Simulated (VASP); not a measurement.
# CdSe in VASP: single point with PBE

Aim: the single point of CdSe with PBE.

Program: VASP 6.6.1. These are calculated values, not measurements. Logs are shortened: lines on timing, memory, paths and dates and some standing lists are left out, and cuts for length are marked.

**1. The cell of the first run**

The cell holds a slab with vacuum, 2 atoms: a = 4.430 Å, b = 4.430 Å, c = 24.600 Å, α = 90.00°, β = 90.00°, γ = 120.00°.

**2. Single point, PBE**

INCAR

```
SYSTEM = CdSe
ALGO = Normal
DIPOL = 0.5 0.5 0.333
EDIFF = 1E-6
ENCUT = 400
GGA = PE
GGA_COMPAT = .FALSE.
IDIPOL = 3
ISIF = 2
ISMEAR = -1
LASPH = .TRUE.
LCHARG = .FALSE.
LDIPOL = .TRUE.
LREAL = .FALSE.
LWAVE = .FALSE.
NBANDS = 16
NELM = 120
NELMDL = -8
PREC = Accurate
SIGMA = 0.02
```

KPOINTS

```
k-points
0
G
  6 6 1
  0 0 0
```

POSCAR

```
CdSe
1.0
    4.4303888022      0.0000000000      0.0000000000
   -2.2151944011      3.8368292514      0.0000000000
    0.0000000000      0.0000000000     24.6000000000
Cd Se
1 1
Direct
    0.3333333333      0.6666666667      0.3269256147
    0.6666666667      0.3333333333      0.3397410520
```

Potentials or basis: VASP PAW PBE potentials, release 64 (Cd, Se).

On the command line:

```
cat potpaw_PBE.64/Cd/POTCAR potpaw_PBE.64/Se/POTCAR > POTCAR
mpirun -np 1 vasp_std > vasp.out
```

OUTCAR:

```text
SYSTEM = CdSe
   EDIFF = 1E-6
   ENCUT = 400
   GGA = PE
   ISIF = 2
   ISMEAR = -1
   LASPH = .TRUE.
   LREAL = .FALSE.
   NELM = 120
   NELMDL = -8
   PREC = Accurate

 ion  position               nearest neighbor table
   1  0.333  0.667  0.327-   2 2.58   2 2.58   2 2.58
   2  0.667  0.333  0.340-   1 2.58   1 2.58   1 2.58

  LATTYP: Found a hexagonal cell.
 ALAT       =     4.4303888022
 C/A-ratio  =     5.5525600796

  Lattice vectors:

 A1 = (   4.4303888022,   0.0000000000,   0.0000000000)
 A2 = (  -2.2151944011,   3.8368292514,   0.0000000000)
 A3 = (   0.0000000000,   0.0000000000,  24.6000000000)

Analysis of symmetry for initial positions (statically):
=====================================================================
 Subroutine PRICEL returns:
 Original cell was already a primitive cell.

 Routine SETGRP: Setting up the symmetry group for a
 hexagonal supercell.

 Subroutine GETGRP returns: Found  6 space group operations
 (whereof  6 operations were pure point group operations)
 out of a pool of 24 trial point group operations.

The static configuration has the point symmetry C_3v.

Analysis of symmetry for dynamics (positions and initial velocities):
=====================================================================
 Subroutine PRICEL returns:
 Original cell was already a primitive cell.

 Routine SETGRP: Setting up the symmetry group for a
 hexagonal supercell.

 Subroutine GETGRP returns: Found  6 space group operations
 (whereof  6 operations were pure point group operations)
 out of a pool of 24 trial point group operations.

The dynamic configuration has the point symmetry C_3v.

 Subroutine INISYM returns: Found  6 space group operations
 (whereof  6 operations are pure point group operations),
 and found     1 'primitive' translations

----------------------------------------------------------------------------------------

                                     Primitive cell

  volume of cell :     418.1667

  direct lattice vectors                    reciprocal lattice vectors
     4.430388802  0.000000000  0.000000000     0.225713824  0.130315937  0.000000000
    -2.215194401  3.836829251  0.000000000     0.000000000  0.260631875  0.000000000
     0.000000000  0.000000000 24.600000000     0.000000000  0.000000000  0.040650407

  length of vectors
     4.430388802  4.430388802 24.600000000     0.260631875  0.260631875  0.040650407

  position of ions in fractional coordinates (direct lattice)
     0.333333333  0.666666667  0.326925615
     0.666666667  0.333333333  0.339741052

  ion indices of the primitive-cell ions
   primitive index   ion index
                 1           1
                 2           2

----------------------------------------------------------------------------------------

 KPOINTS: k-points

Automatic generation of k-mesh.
 Grid dimensions read from file:
 generate k-points for:    6    6    1

 Generating k-lattice:

  Cartesian coordinates                     Fractional coordinates (reciprocal lattice)
     0.037618971  0.021719323  0.000000000     0.166666667  0.000000000  0.000000000
     0.000000000  0.043438646  0.000000000     0.000000000  0.166666667  0.000000000
     0.000000000  0.000000000  0.040650407     0.000000000  0.000000000  1.000000000

  Length of vectors
     0.043438646  0.043438646  0.040650407

  Shift w.r.t. Gamma in fractional coordinates (k-lattice)
     0.000000000  0.000000000  0.000000000

 Subroutine IBZKPT returns following result:
 ===========================================

 Found      7 irreducible k-points:

 Following reciprocal coordinates:
            Coordinates               Weight
  0.000000  0.000000  0.000000      1.000000
  0.166667  0.000000  0.000000      6.000000
  0.333333  0.000000  0.000000      6.000000
  0.500000  0.000000  0.000000      3.000000
  0.166667  0.166667  0.000000      6.000000
  0.333333  0.166667  0.000000     12.000000
  0.333333  0.333333  0.000000      2.000000
   k-points           NKPTS =      7   k-points in BZ     NKDIM =      7   number of bands    NBANDS=     16
   number of dos      NEDOS =    301   number of ions     NIONS =      2
   total plane-waves  NPLWV = 144000
   dimension x,y,z NGX =    30 NGY =   30 NGZ =  160
   dimension x,y,z NGXF=    60 NGYF=   60 NGZF=  320
   ions per type =               1   1
   NGX,Y,Z   is equivalent  to a cutoff of  11.26, 11.26, 10.81 a.u.
   NGXF,Y,Z  is equivalent  to a cutoff of  22.51, 22.51, 21.63 a.u.
 SYSTEM =  CdSe
   PREC   = accura    normal or accurate (medium, high low for compatibility)
   ISTART =      0    job   : 0-new  1-cont  2-samecut
   ICHARG =      2    charge: 1-file 2-atom 10-const
   ISPIN  =      1    spin polarized calculation?
   LNONCOLLINEAR =      F non collinear calculations
   LSORBIT =      F    spin-orbit coupling
   LASPH  =      T    aspherical Exc in radial PAW
   ENCUT  =  400.0 eV  29.40 Ry    5.42 a.u.   7.22  7.22 40.12*2*pi/ulx,y,z
   NELM   =    120;   NELMIN=  2; NELMDL= -8     # of ELM steps
   EDIFF  = 0.1E-05   stopping-criterion for ELM
   LREAL  =      F    real-space projection
   EDIFFG = 0.1E-04   stopping-criterion for IOM
   NSW    =      0    number of steps for IOM
   IBRION =     -1    ionic relax: 0-MD 1-quasi-New 2-CG
   NFREE  =      0    steps in history (QN), initial steepest desc. (CG)
   ISIF   =      2    stress and relaxation
   ISYM   =      2    0-nonsym 1-usesym 2-fastsym
   POTIM  = 0.5000    time-step for ionic-motion
   TEBEG  =    0.0;   TEEND  =   0.0 temperature during run
   PSTRESS=    0.0 pullay stress
   NELECT =      18.0000    total number of electrons
   NUPDOWN=      -1.0000    fix difference up-down
   EMIN   =  10.00;   EMAX   =-10.00  energy-range for DOS
   EFERMI =   0.00;   METHOD = LEGACY
   ISMEAR =    -1;   SIGMA  =   0.02  broadening in eV -4-tet -1-fermi 0-gaus
   EFERMI_NEDOS =   21; number of points for ismear=-14 and -15
   IALGO  =     38    algorithm
   IMIX   =      4    mixing-type and parameters
     AMIX     =   0.40;   BMIX     =  1.00
     AMIX_MAG =   1.60;   BMIX_MAG =  1.00
  volume/ion in A,a.u.               =     209.08      1410.96
  Fermi-wavevector in a.u.,A,eV,Ry     =   0.573741  1.084213  4.478748  0.329179
  Thomas-Fermi vector in A             =   1.615146
   LORBIT       =      0    0 simple, 1 ext, 2 COOP (PROOUT), +10 PAW based schemes
   GGA     = PE    functional components
   LHFCALC =     F    Hartree Fock is set to
   AEXX    =    0.0000 exact exchange contribution
   IVDW    =     0    specifies the selected vdW correction
   LEPSILON=     F    determine dielectric tensor
   LRPA    =     F    only Hartree local field effects (RPA)
 non-spin polarized calculation
  energy-cutoff  :      400.00
  volume of cell :      418.17
 maximum number of plane-waves:      7623
 NGX is ok and might be reduce to    30
   NGX = 15   NGY = 15   NGZ = 81

 number of electron      17.9999998 magnetization

 dipolmoment           0.000000      0.000000      0.062788 electrons x Angstroem

 Free energy of the ion-electron system (eV)
  ---------------------------------------------------
  ext. energy  EPLUGINS =         0.00000000
  ---------------------------------------------------
  free energy    TOTEN  =        -4.97435974 eV

  energy without entropy =       -4.97435974  energy(sigma->0) =       -4.97435974

 E-fermi :  -4.3969     XC(G=0):  -1.6737

 val. band max:       -4.8512102281   @ k =   0.0000   0.0000   0.0000
 cond. band min:      -3.6367129636   @ k =   0.0000   0.0000   0.0000
 fundamental gap:      1.2144972646
 Fermi energy:        -4.3969315715

 k-point     1 :       0.0000    0.0000    0.0000
  band No.  band energies     occupation
      1     -16.6368      2.00000
      2     -12.6011      2.00000
      3     -12.6011      2.00000
      4     -12.2182      2.00000
      5     -12.2182      2.00000
      6     -12.0731      2.00000
[... 8 lines left out ...]
     15       1.6511      0.00000
     16       1.6511      0.00000

 k-point     2 :       0.1667    0.0000    0.0000
  band No.  band energies     occupation
      1     -16.5687      2.00000
      2     -12.5637      2.00000
      3     -12.5512      2.00000
      4     -12.2383      2.00000
      5     -12.2198      2.00000
      6     -12.0438      2.00000
[... 8 lines left out ...]
     15       1.5342      0.00000
     16       2.1338      0.00000

 k-point     3 :       0.3333    0.0000    0.0000
  band No.  band energies     occupation
      1     -16.4310      2.00000
      2     -12.4522      2.00000
      3     -12.4476      2.00000
      4     -12.2728      2.00000
      5     -12.2212      2.00000
      6     -11.9683      2.00000
[... 8 lines left out ...]
     15       2.3956      0.00000
     16       2.8307      0.00000

 k-point     4 :       0.5000    0.0000    0.0000
  band No.  band energies     occupation
      1     -16.3615      2.00000
      2     -12.3949      2.00000
      3     -12.3825      2.00000
      4     -12.2834      2.00000
      5     -12.2196      2.00000
      6     -11.9044      2.00000
[... 8 lines left out ...]
     15       3.1577      0.00000
     16       3.2648      0.00000

 k-point     5 :       0.1667    0.1667    0.0000
  band No.  band energies     occupation
      1     -16.4657      2.00000
      2     -12.5116      2.00000
      3     -12.4504      2.00000
      4     -12.2633      2.00000
      5     -12.2237      2.00000
      6     -11.9868      2.00000
[... 8 lines left out ...]
     15       1.8999      0.00000
     16       2.6061      0.00000

 k-point     6 :       0.3333    0.1667    0.0000
  band No.  band energies     occupation
      1     -16.3620      2.00000
      2     -12.4293      2.00000
      3     -12.3689      2.00000
      4     -12.2819      2.00000
      5     -12.2284      2.00000
      6     -11.8767      2.00000
[... 8 lines left out ...]
     15       2.8847      0.00000
     16       3.1450      0.00000

 k-point     7 :       0.3333    0.3333    0.0000
  band No.  band energies     occupation
      1     -16.3279      2.00000
      2     -12.3917      2.00000
      3     -12.3720      2.00000
      4     -12.2820      2.00000
      5     -12.2414      2.00000
      6     -11.7914      2.00000
[... 8 lines left out ...]
     15       3.6426      0.00000
     16       3.6717      0.00000

------------------------ aborting loop because EDIFF is reached ----------------------------------------

 vacuum level on the upper side and lower side of the slab       (xc-potential included)         0.319        -0.333

  FORCE on cell =-STRESS in cart. coord.  units (eV):
  Direction    XX          YY          ZZ          XY          YZ          ZX
  --------------------------------------------------------------------------------------
  -------------------------------------------------------------------------------------
  Total        0.0035555      0.0035555     -0.1309135     -0.0000000      0.0000000      0.0000000
  in kB        0.0136226      0.0136226     -0.5015864     -0.0000000      0.0000000      0.0000000
  external PRESSURE =      -0.1581138 kB  Pullay stress =       0.0000000 kB

 VOLUME and BASIS-vectors are now :
 -----------------------------------------------------------------------------
  energy-cutoff  :      400.00
  volume of cell :      418.17
      direct lattice vectors                 reciprocal lattice vectors
     4.430388802  0.000000000  0.000000000     0.225713824  0.130315937  0.000000000
    -2.215194401  3.836829251  0.000000000     0.000000000  0.260631875  0.000000000
     0.000000000  0.000000000 24.600000000     0.000000000  0.000000000  0.040650407

 POSITION                                       TOTAL-FORCE (eV/Angst)
 -----------------------------------------------------------------------------------
     -0.00000      2.55789      8.04237        -0.000000     -0.000000     -0.015270
      2.21519      1.27894      8.35763         0.000000      0.000000      0.015270
 -----------------------------------------------------------------------------------
    total drift:                                0.000000     -0.000000     -0.001402

  FREE ENERGIE OF THE ION-ELECTRON SYSTEM (eV)
  ---------------------------------------------------
  free  energy   TOTEN  =        -4.9743597380 eV

  energy  without entropy=       -4.9743597380  energy(sigma->0) =       -4.97435974

 vacuum level on the upper side and lower side of the slab         1.167         0.457
```

It took 68 s on 1 thread of Intel Xeon 8481C, shared host; peak memory 0.37 GiB.

What came out:

```yaml
Free_energy: -4.9744 eV
Largest_force: 0.015 eV/Å
Band_gap_on_the_k_mesh: 1.21 eV
```

Forces on the atoms (eV/Å):
```
Cd   0.000  0.000 -0.015
Se   0.000  0.000  0.015
```
